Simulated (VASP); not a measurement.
# In3Pd2 (P1) in VASP: single point with PBEsol

Aim: the single point of In3Pd2 with PBEsol.

Everything below comes from runs of VASP 6.6.1. Logs are shortened: lines on timing, memory, paths and dates and some standing lists are left out, and cuts for length are marked.

## (1) The cell of the first run

The typed cell holds 40 atoms: a = 9.122 Å, b = 9.122 Å, c = 11.127 Å, α = 90.00°, β = 90.00°, γ = 120.00°.

## (2) Single point, PBEsol (atoms moved at random)

Contents of INCAR:

```
SYSTEM = In3Pd2
  GGA = PS
  ISMEAR = 1
  SIGMA = 0.1
  LWAVE = .FALSE.
  LCHARG = .FALSE.
  ISIF = 2
  ISYM = 0
  PREC = Accurate
  LASPH = .TRUE.
  LREAL = .FALSE.
  ALGO = Normal
  EDIFF = 1E-6
  NELM = 120
  GGA_COMPAT = .FALSE.
  ENCUT = 400
```

Contents of KPOINTS:

```
k-points
0
Gamma
  1 1 1
```

Contents of POSCAR:

```
In3Pd2
1.0
    9.1224408374      0.0000000000      0.0000000000
   -4.5612204186      7.9002655096      0.0000000000
    0.0000000000      0.0000000000     11.1273691000
In Pd
24 16
Direct
    0.3357500000      0.1636210000      0.1746350000
    0.3299350000      0.1642330000      0.6798320000
    0.3341290000      0.6675220000      0.1775840000
    0.3337430000      0.6666750000      0.6823070000
    0.8337290000      0.1648340000      0.1775990000
    0.8319210000      0.1648210000      0.6772220000
    0.8314830000      0.6699860000      0.1766500000
    0.8330360000      0.6638500000      0.6805570000
    0.1658140000      0.3345350000      0.3228340000
    0.1692080000      0.3339050000      0.8231110000
    0.1667970000      0.8360760000      0.3196370000
    0.1686630000      0.8361740000      0.8215270000
    0.6620430000      0.3267750000      0.3246350000
    0.6682730000      0.3315960000      0.8234980000
    0.6677620000      0.8289210000      0.3206360000
    0.6665640000      0.8343550000      0.8233470000
   -0.0032950000     -0.0008970000      0.0012450000
    0.0002130000     -0.0015540000      0.5004930000
    0.0057140000      0.5065180000     -0.0014650000
    0.0031620000      0.5041690000      0.5005760000
    0.5007670000      0.0023620000      0.0022140000
    0.5022690000      0.0014000000      0.5000540000
    0.5003110000      0.5019290000     -0.0006170000
    0.4994360000      0.4997010000      0.4997360000
    0.3305420000      0.1671560000      0.4249240000
    0.3323120000      0.1666700000      0.9246780000
    0.3349870000      0.6669100000      0.4257630000
    0.3391310000      0.6689420000      0.9232580000
    0.8352940000      0.1673760000      0.4268830000
    0.8330270000      0.1642500000      0.9195480000
    0.8345230000      0.6664170000      0.4230890000
    0.8435090000      0.6713130000      0.9270400000
    0.1669910000      0.3356970000      0.0763930000
    0.1677520000      0.3267970000      0.5766250000
    0.1666120000      0.8329930000      0.0764030000
    0.1619290000      0.8339000000      0.5743600000
    0.6659430000      0.3302020000      0.0822140000
    0.6624950000      0.3277340000      0.5763940000
    0.6714490000      0.8382090000      0.0786370000
    0.6711890000      0.8385410000      0.5763850000
```

Potentials or basis: VASP PAW PBE potentials, release 64 (In_d, Pd).

The run is started by

```bash
$ cat potpaw_PBE.64/In_d/POTCAR potpaw_PBE.64/Pd/POTCAR > POTCAR
$ mpirun -np 8 vasp_std > vasp.out
```

OUTCAR:

```text
SYSTEM = In3Pd2
   GGA = PS
   ISMEAR = 1
   ISIF = 2
   ISYM = 0
   PREC = Accurate
   LASPH = .TRUE.
   LREAL = .FALSE.
   EDIFF = 1E-6
   NELM = 120
   ENCUT = 400

 ion  position               nearest neighbor table
   1  0.336  0.164  0.175-  26 2.78  25 2.79  37 2.80  35 2.83  33 2.91  11 3.05  13 3.07   9 3.16
                            21 3.21  17 3.30  23 3.31
   2  0.330  0.164  0.680-  26 2.72  34 2.81  25 2.84  36 2.86  38 2.87  12 3.03  10 3.06  14 3.11
                            18 3.28  22 3.32  24 3.32
   3  0.334  0.668  0.178-  27 2.76  28 2.83  33 2.85  35 2.86  39 2.88  15 3.08   9 3.09  11 3.09
                            19 3.27  23 3.29  21 3.29
   4  0.334  0.667  0.682-  28 2.68  27 2.85  40 2.91  34 2.93  36 2.94  10 3.06  16 3.06  12 3.06
                            20 3.30  24 3.32  22 3.33
   5  0.834  0.165  0.178-  29 2.77  39 2.81  37 2.84  33 2.86  30 2.87   9 3.08  15 3.09  13 3.10
                            17 3.25  21 3.28  19 3.36
   6  0.832  0.165  0.677-  30 2.70  29 2.79  40 2.81  38 2.86  34 2.88  16 3.08  14 3.08  10 3.12
                            22 3.27  18 3.30  20 3.32
   7  0.831  0.670  0.177-  31 2.74  32 2.78  39 2.81  35 2.87  37 2.88  15 3.01  11 3.09  13 3.17
                            17 3.25  23 3.28  19 3.32
   8  0.833  0.664  0.681-  32 2.74  36 2.85  31 2.87  38 2.90  40 2.90  14 3.07  12 3.08  16 3.10
                            20 3.29  24 3.32  18 3.32
   9  0.166  0.335  0.323-  33 2.74  34 2.83  29 2.86  25 2.86  27 2.86   5 3.08   3 3.09   1 3.16
                            20 3.29  24 3.29  18 3.31
  10  0.169  0.334  0.823-  34 2.74  33 2.82  26 2.84  30 2.86  28 2.87   2 3.06   4 3.06   6 3.12
                            23 3.27  19 3.30  17 3.31
  11  0.167  0.836  0.320-  35 2.71  36 2.83  25 2.87  31 2.87  27 2.92   1 3.05   3 3.09   7 3.09
                            18 3.29  20 3.31  22 3.32
[... 41 lines left out ...]
                            35 3.05  39 3.16  37 3.20
  33  0.167  0.336  0.076-   9 2.74  19 2.76  23 2.77  17 2.79  10 2.82   3 2.85   5 2.86   1 2.91
                            26 3.13  28 3.14  30 3.16
  34  0.168  0.327  0.577-  18 2.73  10 2.74  24 2.76   2 2.81   9 2.83  20 2.83   6 2.88   4 2.93
                            25 3.06  29 3.11  27 3.17
  35  0.167  0.833  0.076-  11 2.71  19 2.72  21 2.77  17 2.78   1 2.83  12 2.84   3 2.86   7 2.87
                            32 3.05  26 3.13  28 3.16
  36  0.162  0.834  0.574-  18 2.71  20 2.73  12 2.75  22 2.81  11 2.83   8 2.85   2 2.86   4 2.94
                            31 3.09  25 3.11  27 3.15
  37  0.666  0.330  0.082-  13 2.70  21 2.74   1 2.80  23 2.82   5 2.84  19 2.84  14 2.88   7 2.88
                            26 3.17  30 3.19  32 3.20
  38  0.662  0.328  0.576-  22 2.71  14 2.75  24 2.78  13 2.80  20 2.82   6 2.86   2 2.87   8 2.90
                            29 3.11  25 3.12  31 3.17
  39  0.671  0.838  0.079-  15 2.69  17 2.71  21 2.78  23 2.80   5 2.81   7 2.81  16 2.84   3 2.88
                            30 3.13  28 3.14  32 3.16
  40  0.671  0.839  0.576-  18 2.73  16 2.75  22 2.76  24 2.81   6 2.81  15 2.85   8 2.90   4 2.91
                            29 3.08  27 3.14  31 3.15

IMPORTANT INFORMATION: All symmetrisations will be switched off!
NOSYMM: (Re-)initialisation of all symmetry stuff for point group C_1.

----------------------------------------------------------------------------------------

                                     Primitive cell

  volume of cell :     801.9462

  direct lattice vectors                    reciprocal lattice vectors
     9.122440837  0.000000000  0.000000000     0.109619785  0.063289012  0.000000000
    -4.561220419  7.900265510  0.000000000     0.000000000  0.126578024  0.000000000
     0.000000000  0.000000000 11.127369100     0.000000000  0.000000000  0.089868503

  length of vectors
     9.122440837  9.122440837 11.127369100     0.126578024  0.126578024  0.089868503

  position of ions in fractional coordinates (direct lattice)
     0.335750000  0.163621000  0.174635000
     0.329935000  0.164233000  0.679832000
     0.334129000  0.667522000  0.177584000
     0.333743000  0.666675000  0.682307000
     0.833729000  0.164834000  0.177599000
     0.831921000  0.164821000  0.677222000
[... 32 lines left out ...]
     0.671449000  0.838209000  0.078637000
     0.671189000  0.838541000  0.576385000

  ion indices of the primitive-cell ions
   primitive index   ion index
                 1           1
                 2           2
                 3           3
                 4           4
                 5           5
                 6           6
[... 32 lines left out ...]
                39          39
                40          40

----------------------------------------------------------------------------------------

 KPOINTS: k-points

Automatic generation of k-mesh.
 Grid dimensions read from file:
 generate k-points for:    1    1    1

 Generating k-lattice:

  Cartesian coordinates                     Fractional coordinates (reciprocal lattice)
     0.109619785  0.063289012  0.000000000     1.000000000  0.000000000  0.000000000
     0.000000000  0.126578024  0.000000000     0.000000000  1.000000000  0.000000000
     0.000000000  0.000000000  0.089868503     0.000000000  0.000000000  1.000000000

  Length of vectors
     0.126578024  0.126578024  0.089868503

  Shift w.r.t. Gamma in fractional coordinates (k-lattice)
     0.000000000  0.000000000  0.000000000

 Subroutine IBZKPT returns following result:
 ===========================================

 Found      1 irreducible k-points:

 Following reciprocal coordinates:
            Coordinates               Weight
  0.000000  0.000000  0.000000      1.000000
   k-points           NKPTS =      1   k-points in BZ     NKDIM =      1   number of bands    NBANDS=    288
   number of dos      NEDOS =    301   number of ions     NIONS =     40
   total plane-waves  NPLWV = 288000
   dimension x,y,z NGX =    60 NGY =   60 NGZ =   80
   dimension x,y,z NGXF=   120 NGYF=  120 NGZF=  160
   ions per type =              24  16
   NGX,Y,Z   is equivalent  to a cutoff of  10.93, 10.93, 11.95 a.u.
   NGXF,Y,Z  is equivalent  to a cutoff of  21.87, 21.87, 23.90 a.u.
 SYSTEM =  In3Pd2
   PREC   = accura    normal or accurate (medium, high low for compatibility)
   ISTART =      0    job   : 0-new  1-cont  2-samecut
   ICHARG =      2    charge: 1-file 2-atom 10-const
   ISPIN  =      1    spin polarized calculation?
   LNONCOLLINEAR =      F non collinear calculations
   LSORBIT =      F    spin-orbit coupling
   LASPH  =      T    aspherical Exc in radial PAW
   ENCUT  =  400.0 eV  29.40 Ry    5.42 a.u.  14.88 14.88 18.15*2*pi/ulx,y,z
   NELM   =    120;   NELMIN=  2; NELMDL= -5     # of ELM steps
   EDIFF  = 0.1E-05   stopping-criterion for ELM
   LREAL  =      F    real-space projection
   EDIFFG = 0.1E-04   stopping-criterion for IOM
   NSW    =      0    number of steps for IOM
   IBRION =     -1    ionic relax: 0-MD 1-quasi-New 2-CG
   NFREE  =      0    steps in history (QN), initial steepest desc. (CG)
   ISIF   =      2    stress and relaxation
   ISYM   =      0    0-nonsym 1-usesym 2-fastsym
   POTIM  = 0.5000    time-step for ionic-motion
   TEBEG  =    0.0;   TEEND  =   0.0 temperature during run

   SCALEE = 1.0000    scale energy and forces
   PSTRESS=    0.0 pullay stress
   NELECT =     472.0000    total number of electrons
   NUPDOWN=      -1.0000    fix difference up-down
   EMIN   =  10.00;   EMAX   =-10.00  energy-range for DOS
   EFERMI =   0.00;   METHOD = LEGACY
   ISMEAR =     1;   SIGMA  =   0.10  broadening in eV -4-tet -1-fermi 0-gaus
   EFERMI_NEDOS =   21; number of points for ismear=-14 and -15
   IALGO  =     38    algorithm
   IMIX   =      4    mixing-type and parameters
     AMIX     =   0.40;   BMIX     =  1.00
     AMIX_MAG =   1.60;   BMIX_MAG =  1.00
  volume/ion in A,a.u.               =      20.05       135.30
  Fermi-wavevector in a.u.,A,eV,Ry     =   1.371957  2.592622 25.609774  1.882265
  Thomas-Fermi vector in A             =   2.497607
   LORBIT       =      0    0 simple, 1 ext, 2 COOP (PROOUT), +10 PAW based schemes
   GGA     = PS    functional components
   LHFCALC =     F    Hartree Fock is set to
   AEXX    =    0.0000 exact exchange contribution
   IVDW    =     0    specifies the selected vdW correction
   LEPSILON=     F    determine dielectric tensor
   LRPA    =     F    only Hartree local field effects (RPA)

   CSHIFT  =0.1000    complex shift for real part using Kramers Kronig

   OMEGAMAX=  -1.0    maximum frequency
 non-spin polarized calculation
 Methfessel and Paxton  Order N= 1 SIGMA  =   0.10
  energy-cutoff  :      400.00
  volume of cell :      801.95
 maximum number of plane-waves:     14623
 NGX is ok and might be reduce to    60
   NGX = 29   NGY = 29   NGZ = 37

 number of electron     472.0000082 magnetization

 Free energy of the ion-electron system (eV)
  ---------------------------------------------------
  ext. energy  EPLUGINS =         0.00000000
  ---------------------------------------------------
  free energy    TOTEN  =      -185.43788478 eV

  energy without entropy =     -185.44535967  energy(sigma->0) =     -185.44037641

 E-fermi :   9.6146     XC(G=0): -11.5414

 val. band max:        9.5496450096   @ k =   0.0000   0.0000   0.0000
 cond. band min:       9.6857938807   @ k =   0.0000   0.0000   0.0000
 fundamental gap:      0.1361488710
 Fermi energy:         9.6146014128

 k-point     1 :       0.0000    0.0000    0.0000
  band No.  band energies     occupation
      1      -5.8761      2.00000
      2      -5.8675      2.00000
      3      -5.8258      2.00000
      4      -5.8194      2.00000
      5      -5.8158      2.00000
      6      -5.7984      2.00000
[... 240 lines left out ...]
    247      10.4707     -0.00000
    248      10.4848     -0.00000
 [bands above 248 left out]

------------------------ aborting loop because EDIFF is reached ----------------------------------------

  FORCE on cell =-STRESS in cart. coord.  units (eV):
  Direction    XX          YY          ZZ          XY          YZ          ZX
  --------------------------------------------------------------------------------------
  -------------------------------------------------------------------------------------
  Total      -26.7070989    -26.3613654      3.6005696     -0.2818024      0.3637307      0.5265633
  in kB      -53.3570806    -52.6663532      7.1934388     -0.5630021      0.7266836      1.0520004
  external PRESSURE =     -32.9433317 kB  Pullay stress =       0.0000000 kB

 VOLUME and BASIS-vectors are now :
 -----------------------------------------------------------------------------
  energy-cutoff  :      400.00
  volume of cell :      801.95
      direct lattice vectors                 reciprocal lattice vectors
     9.122440837  0.000000000  0.000000000     0.109619785  0.063289012  0.000000000
    -4.561220419  7.900265510  0.000000000     0.000000000  0.126578024  0.000000000
     0.000000000  0.000000000 11.127369100     0.000000000  0.000000000  0.089868503

 POSITION                                       TOTAL-FORCE (eV/Angst)
 -----------------------------------------------------------------------------------
      2.31655      1.29265      1.94323        -0.272179      0.169085     -0.151047
      2.26071      1.29748      7.56474         0.139792      0.061304     -0.676988
      0.00336      5.27360      1.97604        -0.033036     -0.019747     -0.381658
      0.00370      5.26691      7.59228         0.015051      0.008673     -1.059335
      6.85380      1.30223      1.97621        -0.031109      0.184243     -0.335221
      6.83737      1.30213      7.53570         0.089210      0.103053     -0.590376
[... 32 lines left out ...]
      2.30200      6.62207      0.87502        -0.229345     -0.261270     -0.476810
      2.29811      6.62470      6.41365        -0.096861     -0.408260     -0.175651
 -----------------------------------------------------------------------------------
    total drift:                               -0.000340     -0.001084     -0.000985

  FREE ENERGIE OF THE ION-ELECTRON SYSTEM (eV)
  ---------------------------------------------------
  free  energy   TOTEN  =      -185.4378847779 eV

  energy  without entropy=     -185.4453596729  energy(sigma->0) =     -185.44037641
```

Wall time 78 s (8 MPI ranks of Intel Xeon Platinum 8488C (Sapphire Rapids), shared host); peak memory 0.22 GiB.

Results:

```
Free energy   : -185.4379 eV
Pressure      : -3.3 GPa
Largest force : 1.059 eV/Å
```

Forces in eV/Å, atoms in the order of the input:
```
In  -0.272  0.169 -0.151
In   0.140  0.061 -0.677
In  -0.033 -0.020 -0.382
In   0.015  0.009 -1.059
In  -0.031  0.184 -0.335
In   0.089  0.103 -0.590
In   0.206 -0.271 -0.314
In  -0.110  0.025 -0.692
In   0.081 -0.024  0.481
In  -0.104 -0.042  0.458
In   0.062 -0.063  0.770
In   0.030 -0.007  0.522
In   0.094  0.218  0.554
In  -0.084  0.051  0.546
In  -0.134  0.168  0.899
In   0.157 -0.026  0.406
In   0.328  0.307 -0.053
In  -0.162 -0.013 -0.044
In  -0.019 -0.586  0.087
In   0.001 -0.369  0.002
In   0.100 -0.133 -0.097
In  -0.235 -0.302 -0.001
In   0.351 -0.076  0.072
In   0.120  0.097  0.050
Pd   0.185 -0.106  0.054
Pd   0.056  0.059  0.188
Pd  -0.033  0.130  0.111
Pd  -0.197  0.038  0.434
Pd  -0.018 -0.018 -0.015
Pd   0.011  0.343  0.600
Pd  -0.113 -0.064  0.214
Pd  -0.482 -0.286  0.032
Pd   0.050 -0.102 -0.245
Pd  -0.330  0.389 -0.088
Pd   0.021  0.138 -0.313
Pd   0.444 -0.011 -0.003
Pd   0.086  0.366 -0.672
Pd   0.056  0.333 -0.096
Pd  -0.229 -0.261 -0.477
Pd  -0.097 -0.408 -0.176
```

Levels at points of the mesh, in eV from the Fermi level:
| k point | band 234 | band 235 | band 236 | band 237 | band 238 | band 239 |
| --- | --- | --- | --- | --- | --- | --- |
| (0.00, 0.00, 0.00) | -0.64 | -0.63 | -0.07 | 0.07 | 0.08 | 0.08 |

Caveat: the k points lie up to 0.80 Å⁻¹ apart; the cell differs from its parent crystal (atoms moved at random); the PAW data sets were made with another functional, which shifts forces and pressure a little; spin-orbit coupling is left out, which moves the levels of the heavy elements.
